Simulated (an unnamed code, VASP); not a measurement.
# Two plane-wave programs on Ga24BN24Cl3

```xyz
52
Lattice="9.5670 0.0000 0.0000 0.0000 10.3700 0.0000 0.0000 0.0000 19.1823" Properties=species:S:1:pos:R:3 pbc="T T T"
Ga    1.5945    0.0000    2.5000
Ga    0.0000    2.5925    3.4206
Ga    0.0322    0.0436    5.3796
Ga    1.6058    2.7720    5.9711
Ga    1.5945    5.1850    2.5000
Ga    0.0000    7.7775    3.4206
Ga    0.0024    5.2147    5.4093
Ga    1.6069    7.9488    5.9909
Ga    4.7835    0.0000    2.5000
Ga    3.1890    2.5925    3.4206
Ga    3.1694    0.0531    5.3369
Ga    4.7583    2.7512    6.0854
Ga    4.7835    5.1850    2.5000
Ga    3.1890    7.7775    3.4206
Ga    3.1918    5.2226    5.3881
Ga    4.7440    7.8333    6.1942
Ga    7.9725    0.0000    2.5000
Ga    6.3780    2.5925    3.4206
Ga    6.4384    0.0588    5.3215
Ga    7.9662    2.7743    5.9856
Ga    7.9725    5.1850    2.5000
Ga    6.3780    7.7775    3.4206
Ga    6.3665    5.2159    5.4128
Ga    7.9677    7.9401    5.9728
N     1.5945    1.9547    2.5000
N     0.0000    4.5472    3.4206
N     0.0005    1.9674    5.3904
N     1.6023    4.5843    6.1776
N     1.5945    7.1397    2.5000
N     0.0000    9.7322    3.4206
N     0.0059    7.1411    5.3967
N     1.6195    9.7691    6.1595
N     4.7835    1.9547    2.5000
N     3.1890    4.5472    3.4206
N     3.1954    1.9684    5.3308
N     4.7732    4.5847    6.1938
N     4.7835    7.1397    2.5000
N     3.1890    9.7322    3.4206
N     3.1957    7.1622    5.3416
N     4.8246    9.7944    6.2519
N     7.9725    1.9547    2.5000
N     6.3780    4.5472    3.4206
N     6.3584    1.9703    5.4010
N     7.9693    4.5881    6.1819
N     7.9725    7.1397    2.5000
N     6.3780    9.7322    3.4206
N     6.3415    7.1594    5.4262
N     8.0003    9.7560    6.0831
B     4.8618   10.0370    7.7144
Cl    3.9166    8.1968    8.4079
Cl    6.4123    9.9480    8.6540
Cl    3.9170   11.5362    8.3253
```

Alike in both runs: task single point; functional PBE; dispersion D3(BJ); k mesh 1 × 1 × 1; occupations gaussian, width 0.03 eV; no spin polarisation.

|  | VASP | unnamed code |
| --- | --- | --- |
| version | VASP 6.6.1 | unnamed code |
| potentials or method | VASP PAW PBE potentials, release 64 (Ga_d, N, B, Cl) | scalar-relativistic, plane waves, PAW |
| plane-wave cutoff (eV) | 520 | 420 |
| valence electrons in the cell | 456 | 456 |

```tsv
	VASP	unnamed code	unnamed code less VASP
rms of the force components (eV/Å)	0.628	0.628	+0.0004
```

Cost of the runs:

- unnamed code: 4.6 s of wall time on 1 NVIDIA H100 GPU, with 4 threads of an AMD EPYC 7R13 (Zen 3).

Each run was timed once on a host shared with other jobs, which can slow it. A time includes anything else that the run computed. The unnamed code was a development build. These times show the scale of the cost.
